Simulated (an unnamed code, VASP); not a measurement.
MnPt2 in VASP and in the unnamed code

The input INCAR:

```
  ALGO = Fast
  EDIFF = 1E-7
  ENCUT = 520
  GGA = CA
  ISIF = 2
  ISMEAR = -1
  ISPIN = 2
  LASPH = T
  LCHARG = T
  LELF = T
  LMAXMIX = 4
  LORBIT = 11
  LREAL = F
  LVHAR = T
  LWAVE = F
  MAGMOM = 0 0 4
  NBANDS = 28
  NELM = 150
  PREC = Accurate
  SIGMA = 0.05
```

KPOINTS

```
k-points
0
Gamma
  11 11 4
```

File POSCAR:

```
MnPt2
1.0
    2.8960193503      0.0000000000      0.0000000000
   -1.4480096751      2.5080263272      0.0000000000
    0.0000000000      0.0000000000      6.6184678581
Pt Mn
2 1
Direct
    0.6666666667      0.3333333333      0.3162060000
    0.3333333333      0.6666666667      0.6837940000
    0.0000000000      0.0000000000      0.0000000000
```

input.yaml

```yaml
crystal:
  lattice:
    - [2.8960193503, 0.0, 0.0]
    - [-1.4480096751, 2.5080263272, 0.0]
    - [0.0, 0.0, 6.6184678581]
  atoms:
    - { symbol: Pt, position: [0.6666666667, 0.3333333333, 0.316206] }
    - { symbol: Pt, position: [0.3333333333, 0.6666666667, 0.683794] }
    - { symbol: Mn, position: [0.0, 0.0, 0.0], spin: 4.0 }
kpoints:
  mp_grid: { grid: [11, 11, 4] }
scf:
  occupations: { method: fermi_dirac, width: 0.05 }
hamiltonian:
  xc: lda
  pseudopotentials: { kind: all_electron, lapw: { basis_error: 0.002 } }
magnetization:
  spin_polarized: true
output:
  forces: true
  stress: true
  eigenvalues: true
```

Change from the starting cell: volume scaled by 1.04.

Alike in both runs: task single point; functional LDA; k mesh 11 × 11 × 4; occupations fermi-dirac, width 0.05 eV; collinear spin.

```csv
,VASP,unnamed code
version,VASP 6.6.1,unnamed code
potentials or method,"VASP PAW LDA potentials, release 64 (Pt, Mn_pv), cutoff 520 eV","all-electron LAPW, scalar-relativistic"
```

|  | VASP | unnamed code | unnamed code less VASP |
| --- | --- | --- | --- |
| gap on the k mesh at the Fermi level (eV) | none | none | - |
| pressure (GPa) | -20.8 | -20.5 | +0.23 |
| traceless stress, the component that is largest in VASP (GPa) | 1.07 | 0.97 | -0.103 |
| rms of the force components (eV/Å) | 0.079 | 0.074 | -0.0048 |
| net moment per atom (μB) | 1.46 | 1.49 | +0.032 |
| size of the moment on the site where the two differ most (μB) | 3.65 | 3.77 | +0.129 |

LDA's correlation is that of Perdew and Zunger in VASP and of Perdew and Wang (1992) in the unnamed code. Site moments also hang on the region over which each program counts them. Atom by atom the forces differ by 0.005 eV/Å (rms over components). A gap of «none» marks a metal or a gap that the smearing closes. The unnamed code ran all-electron here, and VASP with PAW potentials.

Spin-orbit coupling is off throughout.

Run times:

- unnamed code: 34 s of wall time on 4 threads of an Arm Neoverse V1, started by `dft run input.yaml --threads 4 --pin off --max-ram 12288MiB --backend cpu --events-out ev --progress --plain --runs-dir out`.

Each time is that of a single run on a shared host, so it is rough. A time includes anything else that the run computed. The unnamed code was a development build. These times show the scale of the cost.
